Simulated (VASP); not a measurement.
# AlCo (Fm-3m) in VASP: further runs

The runs below take AlCo through single point, with PBE.

Program: VASP 6.6.1. These are calculated values, not measurements. Logs are shortened: lines on timing, memory, paths and dates and some standing lists are left out, and cuts for length are marked.

### 1 The cell of the first run

It takes space group Fm-3m (No. 225, cubic). Conventional cell: a = 4.489 Å, b = 4.489 Å, c = 4.489 Å, α = 90.00°, β = 90.00°, γ = 90.00°. Within 3.0 Å of Al (site symmetry m-3m) lie 6 Co at 2.24 Å. Within 3.0 Å of Co (site symmetry m-3m) lie 6 Al at 2.24 Å.

### 2 Single point, PBE, collinear spin, ferromagnetic start

File INCAR:

```
SYSTEM = AlCo
ALGO = Fast
EDIFF = 1E-6
ENCUT = 520
GGA = PE
ISIF = 2
ISMEAR = 0
ISPIN = 2
LASPH = .TRUE.
LCHARG = .FALSE.
LMAXMIX = 4
LORBIT = 11
LREAL = .FALSE.
LWAVE = .FALSE.
MAGMOM = 0 3
NBANDS = 17
NELM = 150
PREC = Accurate
SIGMA = 0.1
```

File KPOINTS:

```
k-points
0
G
  8 8 8
  0 0 0
```

File POSCAR:

```
AlCo
1.0
    0.0000000000      2.2442726703      2.2442726703
    2.2442726703      0.0000000000      2.2442726703
    2.2442726703      2.2442726703      0.0000000000
Al Co
1 1
Direct
    0.0000000000      0.0000000000      0.0000000000
    0.5000000000      0.5000000000      0.5000000000
```

Potentials or basis: VASP PAW PBE potentials, release 64 (Al, Co).

The run is started by

```
$ cat potpaw_PBE.64/Al/POTCAR potpaw_PBE.64/Co/POTCAR > POTCAR
$ mpirun -np 1 vasp_std > vasp.out
```

OUTCAR:

```text
SYSTEM = AlCo
   EDIFF = 1E-6
   ENCUT = 520
   GGA = PE
   ISIF = 2
   ISMEAR = 0
   ISPIN = 2
   LASPH = .TRUE.
   LORBIT = 11
   LREAL = .FALSE.
   NELM = 150
   PREC = Accurate

 ion  position               nearest neighbor table
   1  0.000  0.000  0.000-   2 2.24   2 2.24   2 2.24   2 2.24   2 2.24   2 2.24
   2  0.500  0.500  0.500-   1 2.24   1 2.24   1 2.24   1 2.24   1 2.24   1 2.24

  LATTYP: Found a face centered cubic cell.
 ALAT       =     4.4885453406

  Lattice vectors:

 A1 = (   0.0000000000,   2.2442726703,   2.2442726703)
 A2 = (   2.2442726703,   0.0000000000,   2.2442726703)
 A3 = (   2.2442726703,   2.2442726703,   0.0000000000)

Analysis of symmetry for initial positions (statically):
=====================================================================
 Subroutine PRICEL returns:
 Original cell was already a primitive cell.

 Routine SETGRP: Setting up the symmetry group for a
 face centered cubic supercell.

 Subroutine GETGRP returns: Found 48 space group operations
 (whereof 48 operations were pure point group operations)
 out of a pool of 48 trial point group operations.

The static configuration has the point symmetry O_h .

Analysis of symmetry for dynamics (positions and initial velocities):
=====================================================================
 Subroutine PRICEL returns:
 Original cell was already a primitive cell.

 Routine SETGRP: Setting up the symmetry group for a
 face centered cubic supercell.

 Subroutine GETGRP returns: Found 48 space group operations
 (whereof 48 operations were pure point group operations)
 out of a pool of 48 trial point group operations.

The dynamic configuration has the point symmetry O_h .

Analysis of structural, dynamic, and magnetic symmetry:
=====================================================================
 Subroutine PRICEL returns:
 Original cell was already a primitive cell.

 Routine SETGRP: Setting up the symmetry group for a
 face centered cubic supercell.

 Subroutine GETGRP returns: Found 48 space group operations
 (whereof 48 operations were pure point group operations)
 out of a pool of 48 trial point group operations.

The overall configuration has the point symmetry O_h .

 Subroutine INISYM returns: Found 48 space group operations
 (whereof 48 operations are pure point group operations),
 and found     1 'primitive' translations

----------------------------------------------------------------------------------------

                                     Primitive cell

  volume of cell :      22.6077

  direct lattice vectors                    reciprocal lattice vectors
     0.000000000  2.244272670  2.244272670    -0.222789328  0.222789328  0.222789328
     2.244272670  0.000000000  2.244272670     0.222789328 -0.222789328  0.222789328
     2.244272670  2.244272670  0.000000000     0.222789328  0.222789328 -0.222789328

  length of vectors
     3.173880848  3.173880848  3.173880848     0.385882435  0.385882435  0.385882435

  position of ions in fractional coordinates (direct lattice)
     0.000000000  0.000000000  0.000000000
     0.500000000  0.500000000  0.500000000

  ion indices of the primitive-cell ions
   primitive index   ion index
                 1           1
                 2           2

----------------------------------------------------------------------------------------

 KPOINTS: k-points

Automatic generation of k-mesh.
 Grid dimensions read from file:
 generate k-points for:    8    8    8

 Generating k-lattice:

  Cartesian coordinates                     Fractional coordinates (reciprocal lattice)
    -0.027848666  0.027848666  0.027848666     0.125000000  0.000000000  0.000000000
     0.027848666 -0.027848666  0.027848666     0.000000000  0.125000000  0.000000000
     0.027848666  0.027848666 -0.027848666     0.000000000  0.000000000  0.125000000

  Length of vectors
     0.048235304  0.048235304  0.048235304

  Shift w.r.t. Gamma in fractional coordinates (k-lattice)
     0.000000000  0.000000000  0.000000000

 Subroutine IBZKPT returns following result:
 ===========================================

 Found     29 irreducible k-points:

 Following reciprocal coordinates:
            Coordinates               Weight
  0.000000  0.000000  0.000000      1.000000
  0.125000  0.000000  0.000000      8.000000
  0.250000  0.000000  0.000000      8.000000
  0.375000  0.000000  0.000000      8.000000
  0.500000  0.000000  0.000000      4.000000
  0.125000  0.125000  0.000000      6.000000
[... 16 lines left out ...]
  0.500000  0.250000  0.125000     48.000000
 -0.375000  0.250000  0.125000     24.000000
 [... further k-points ...]
   k-points           NKPTS =     29   k-points in BZ     NKDIM =     29   number of bands    NBANDS=     17
   number of dos      NEDOS =    301   number of ions     NIONS =      2
   total plane-waves  NPLWV =  13824
   dimension x,y,z NGX =    24 NGY =   24 NGZ =   24
   dimension x,y,z NGXF=    48 NGYF=   48 NGZF=   48
   ions per type =               1   1
   NGX,Y,Z   is equivalent  to a cutoff of  12.57, 12.57, 12.57 a.u.
   NGXF,Y,Z  is equivalent  to a cutoff of  25.14, 25.14, 25.14 a.u.
 SYSTEM =  AlCo
   PREC   = accura    normal or accurate (medium, high low for compatibility)
   ISTART =      0    job   : 0-new  1-cont  2-samecut
   ICHARG =      2    charge: 1-file 2-atom 10-const
   ISPIN  =      2    spin polarized calculation?
   LNONCOLLINEAR =      F non collinear calculations
   LSORBIT =      F    spin-orbit coupling
   LASPH  =      T    aspherical Exc in radial PAW
   ENCUT  =  520.0 eV  38.22 Ry    6.18 a.u.   5.90  5.90  5.90*2*pi/ulx,y,z
   NELM   =    150;   NELMIN=  2; NELMDL= -5     # of ELM steps
   EDIFF  = 0.1E-05   stopping-criterion for ELM
   LREAL  =      F    real-space projection
   EDIFFG = 0.1E-04   stopping-criterion for IOM
   NSW    =      0    number of steps for IOM
   IBRION =     -1    ionic relax: 0-MD 1-quasi-New 2-CG
   NFREE  =      0    steps in history (QN), initial steepest desc. (CG)
   ISIF   =      2    stress and relaxation
   ISYM   =      2    0-nonsym 1-usesym 2-fastsym
   POTIM  = 0.5000    time-step for ionic-motion
   TEBEG  =    0.0;   TEEND  =   0.0 temperature during run
   PSTRESS=    0.0 pullay stress
   NELECT =      12.0000    total number of electrons
   NUPDOWN=      -1.0000    fix difference up-down
   EMIN   =  10.00;   EMAX   =-10.00  energy-range for DOS
   EFERMI =   0.00;   METHOD = LEGACY
   ISMEAR =     0;   SIGMA  =   0.10  broadening in eV -4-tet -1-fermi 0-gaus
   EFERMI_NEDOS =   21; number of points for ismear=-14 and -15
   IALGO  =     68    algorithm
   IMIX   =      4    mixing-type and parameters
     AMIX     =   0.40;   BMIX     =  1.00
     AMIX_MAG =   1.60;   BMIX_MAG =  1.00
  volume/ion in A,a.u.               =      11.30        76.28
  Fermi-wavevector in a.u.,A,eV,Ry     =   1.325510  2.504850 23.905115  1.756976
  Thomas-Fermi vector in A             =   2.454965
   LORBIT       =     11    0 simple, 1 ext, 2 COOP (PROOUT), +10 PAW based schemes
   GGA     = PE    functional components
   LHFCALC =     F    Hartree Fock is set to
   AEXX    =    0.0000 exact exchange contribution
   IVDW    =     0    specifies the selected vdW correction
   LEPSILON=     F    determine dielectric tensor
   LRPA    =     F    only Hartree local field effects (RPA)
 spin polarized calculation
 RMM-DIIS sequential band-by-band and
 Gauss-broadening in eV      SIGMA  =   0.10
  energy-cutoff  :      520.00
  volume of cell :       22.61
 maximum number of plane-waves:       620
   NGX = 11   NGY = 11   NGZ = 11

 number of electron      12.0000006 magnetization       0.0020702

 number of electron      12.0000006 magnetization      -0.0000648

 Free energy of the ion-electron system (eV)
  ---------------------------------------------------
  ext. energy  EPLUGINS =         0.00000000
  ---------------------------------------------------
  free energy    TOTEN  =        -9.88562686 eV

  energy without entropy =       -9.88109037  energy(sigma->0) =       -9.88335861

 E-fermi :  10.9090     XC(G=0): -12.2925

 val. band max:       10.7948817183   @ k =  -0.3750   0.3750   0.1250
 cond. band min:      10.9442736063   @ k =  -0.3750   0.2500   0.1250
 fundamental gap:      0.1493918879
 Fermi energy:        10.9089660869

 spin component 1

 k-point     1 :       0.0000    0.0000    0.0000
  band No.  band energies     occupation
      1      -0.2272      1.00000
      2       8.8773      1.00000
      3       8.8773      1.00000
      4       8.8773      1.00000
      5       9.1299      1.00000
      6       9.1299      1.00000
[... 9 lines left out ...]
     16      29.4059      0.00000
     17      29.4059      0.00000
[... 441 lines left out ...]
 k-point    24 :      -0.3750    0.2500    0.1250
  band No.  band energies     occupation
      1       5.5208      1.00000
      2       5.5645      1.00000
      3       7.8753      1.00000
      4       8.6581      1.00000
      5      10.0895      1.00000
      6      10.4899      1.00000
[... 9 lines left out ...]
     16      35.0390      0.00000
     17      36.6774      0.00000

 [... further k-points ...]

 spin component 2

 k-point     1 :       0.0000    0.0000    0.0000
  band No.  band energies     occupation
      1      -0.2273      1.00000
      2       8.8774      1.00000
      3       8.8774      1.00000
      4       8.8774      1.00000
      5       9.1299      1.00000
      6       9.1299      1.00000
[... 9 lines left out ...]
     16      29.4059      0.00000
     17      29.4059      0.00000
[... 441 lines left out ...]
 k-point    24 :      -0.3750    0.2500    0.1250
  band No.  band energies     occupation
      1       5.5207      1.00000
      2       5.5644      1.00000
      3       7.8753      1.00000
      4       8.6581      1.00000
      5      10.0896      1.00000
      6      10.4900      1.00000
[... 9 lines left out ...]
     16      35.0389      0.00000
     17      36.6774      0.00000

 [... further k-points ...]

------------------------ aborting loop because EDIFF is reached ----------------------------------------

  FORCE on cell =-STRESS in cart. coord.  units (eV):
  Direction    XX          YY          ZZ          XY          YZ          ZX
  --------------------------------------------------------------------------------------
  -------------------------------------------------------------------------------------
  Total        4.9364961      4.9364961      4.9364961      0.0000000      0.0000000     -0.0000000
  in kB      349.8424628    349.8424628    349.8424628      0.0000000      0.0000000     -0.0000000
  external PRESSURE =     349.8424628 kB  Pullay stress =       0.0000000 kB

 VOLUME and BASIS-vectors are now :
 -----------------------------------------------------------------------------
  energy-cutoff  :      520.00
  volume of cell :       22.61
      direct lattice vectors                 reciprocal lattice vectors
     0.000000000  2.244272670  2.244272670    -0.222789328  0.222789328  0.222789328
     2.244272670  0.000000000  2.244272670     0.222789328 -0.222789328  0.222789328
     2.244272670  2.244272670  0.000000000     0.222789328  0.222789328 -0.222789328

 POSITION                                       TOTAL-FORCE (eV/Angst)
 -----------------------------------------------------------------------------------
      0.00000      0.00000      0.00000        -0.000000      0.000000      0.000000
      2.24427      2.24427      2.24427         0.000000     -0.000000     -0.000000
 -----------------------------------------------------------------------------------
    total drift:                               -0.000000     -0.000000      0.000000

  FREE ENERGIE OF THE ION-ELECTRON SYSTEM (eV)
  ---------------------------------------------------
  free  energy   TOTEN  =        -9.8856268602 eV

  energy  without entropy=       -9.8810903672  energy(sigma->0) =       -9.88335861

 total charge

# of ion       s       p       d       tot
------------------------------------------
    1        0.483   0.462   0.000   0.945
    2        0.454   0.460   7.797   8.712
--------------------------------------------------
tot          0.937   0.923   7.797   9.657

 magnetization (x)

# of ion       s       p       d       tot
------------------------------------------
    1       -0.000  -0.000   0.000  -0.000
    2        0.000  -0.000   0.000   0.000
--------------------------------------------------
tot          0.000  -0.000   0.000   0.000
```

Run time: 35 s. Hardware: 1 thread of AMD EPYC 7R13, shared host; peak memory 0.13 GiB.

What came out:

- Free energy: -9.8856 eV
- Pressure: 35.0 GPa
- Band gap on the k mesh: zero (filled and empty bands overlap)
- Net moment: 0.00 μB per cell
- Valence electrons inside the program's atomic spheres: Al 0.94; Co 8.71

Levels at points of the mesh, in eV from the Fermi level:
Spin up:
```
           k point  band 2  band 3  band 4  band 5  band 6  band 7  band 8  band 9  band 10  band 11
(0.00, 0.00, 0.00)   -2.03   -2.03   -2.03   -1.78   -1.78    8.67    8.67    8.67    12.13    12.24
(0.50, 0.00, 0.00)   -5.77   -2.53   -2.53   -0.79   -0.79    0.23    7.81    7.81     9.94    10.34
(0.50, 0.50, 0.00)   -4.12   -3.44   -1.25   -0.54   -0.54    0.89    2.32    2.32     7.86     8.56
```
Spin down:
| k point | band 4 | band 5 | band 6 | band 7 | band 8 | band 9 |
| --- | --- | --- | --- | --- | --- | --- |
| (0.00, 0.00, 0.00) | -2.03 | -1.78 | -1.78 | 8.67 | 8.67 | 8.67 |
| (0.50, 0.00, 0.00) | -2.53 | -0.79 | -0.79 | 0.23 | 7.81 | 7.81 |
| (0.50, 0.50, 0.00) | -1.25 | -0.54 | -0.54 | 0.89 | 2.32 | 2.32 |

Caveat: the cell stands under pressure.

### 3 Single point, PBE

This run uses another cell than the first one, of 13.72 Å³/atom.

File INCAR:

```
  PREC = Accurate
  ENCUT = 520
  EDIFF = 1E-6
  ISMEAR = 0
  SIGMA = 0.1
  LREAL = False
  LASPH = True
  NELM = 80
  ALGO = Normal
  ISIF = 2
  LWAVE = False
  LCHARG = True
  GGA = PE
  LELF = True
  LVHAR = True
  NBANDS = 13
```

File KPOINTS:

```
Automatic mesh
0
Gamma
  20 20 20
```

File POSCAR:

```
AlCo
1.0
    0.0000000000      2.3940203037      2.3940203037
    2.3940203037      0.0000000000      2.3940203037
    2.3940203037      2.3940203037      0.0000000000
Al Co
1 1
Direct
    0.0000000000      0.0000000000      0.0000000000
    0.5000000000      0.5000000000      0.5000000000
```

Potentials or basis: VASP PAW PBE potentials, release 64 (Al, Co).

The run is started by

```
$ cat potpaw_PBE.64/Al/POTCAR potpaw_PBE.64/Co/POTCAR > POTCAR
$ mpirun -np 1 vasp_std > vasp.out
```

Run time: 2.7 min. Hardware: 1 thread of AMD EPYC 7R13, shared host; peak memory 0.2 GiB.

Results (log left out):

```yaml
Free_energy: -10.3355 eV
Pressure: -0.1 GPa
Band_gap_on_the_k_mesh: zero (bands 6 and 7 overlap by 0.20 eV)
```

Levels at points of the mesh, in eV from the Fermi level:
| k point | band 3 | band 4 | band 5 | band 6 | band 7 | band 8 | band 9 | band 10 |
| --- | --- | --- | --- | --- | --- | --- | --- | --- |
| (0.00, 0.00, 0.00) | -1.41 | -1.41 | -1.26 | -1.26 | 7.28 | 7.28 | 7.28 | 11.18 |
| (0.50, 0.00, 0.00) | -1.91 | -1.91 | -0.53 | -0.53 | 0.17 | 7.22 | 7.22 | 8.72 |
| (0.50, 0.50, 0.00) | -2.43 | -0.88 | -0.34 | -0.34 | 0.68 | 2.07 | 2.07 | 6.64 |

Caveat: the run has no spin polarisation. Spin polarisation is off, so any magnetic state and its effect on volume and gap are missing.

(Part 1 of 2 ends here.)
